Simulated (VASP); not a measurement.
A run of VASP 6.6.1:

File INCAR:

```
SYSTEM = Au
PREC = Accurate ; ENCUT = 500
EDIFF = 1E-6 ; ISMEAR = 1
SIGMA = 0.1 ; LREAL = .False.
LASPH = .True. ; NELM = 120
ALGO = Normal ; ISIF = 2
LWAVE = .False. ; LCHARG = .False.
GGA = PS ; NBANDS = 18
GGA_COMPAT = .False.
```

File KPOINTS:

```
regular mesh
0
Gamma
  12 12 6
  0 0 0
```

File POSCAR:

```
Au
1.0
    2.9000000000      0.0000000000      0.0000000000
   -1.4500000000      2.5114740000      0.0000000000
    0.0000000000      0.0000000000      4.8800000000
Au
2
Direct
    0.3333333333      0.6666666667      0.7500000000
    0.6666666667      0.3333333333      0.2500000000
```

Potentials or basis: VASP PAW PBE potentials, release 64 (Au).

The run is started by

```console
$ cat potpaw_PBE.64/Au/POTCAR > POTCAR
$ mpirun -np 1 vasp_std > vasp.out
```

Hardware: 1 thread of Intel(R) Xeon(R) Processor (Emerald Rapids), on a shared host.

Problem. How long does it take, and how much memory?

Solution. It took 37 s on 1 thread of Intel(R) Xeon(R) Processor (Emerald Rapids), on a shared host, peak memory 0.18 GiB. Counts: scf iterations 11, k points 76.
